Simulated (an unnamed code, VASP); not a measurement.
**W: VASP beside the unnamed code**

```xyz
2
Lattice="2.6999 0.0000 0.0000 -1.3499 2.3381 0.0000 0.0000 0.0000 4.7914" Properties=species:S:1:pos:R:3 pbc="T T T"
W     0.0000    1.5588    1.1979
W     1.3499    0.7794    3.5936
```

Alike in both runs: task single point; functional LDA; k mesh 15 × 15 × 8; occupations fermi-dirac, width 0.1 eV; no spin polarisation.

```csv
,VASP,unnamed code
version,VASP 6.6.1,unnamed code
potentials or method,"VASP PAW LDA potentials, release 64 (W_sv), cutoff 520 eV","plane waves (420 eV) with PAW, scalar-relativistic"
valence electrons in the cell,28,28
```

|  | VASP | unnamed code | unnamed code less VASP |
| --- | --- | --- | --- |
| pressure (GPa) | 15.7 | 13.5 | -2.17 |
| traceless stress, the component that is largest in VASP (GPa) | -2.47 | -2.06 | +0.415 |

LDA's correlation is that of Perdew and Zunger in VASP and of Perdew and Wang (1992) in the unnamed code.

Neither program's run includes spin-orbit coupling.
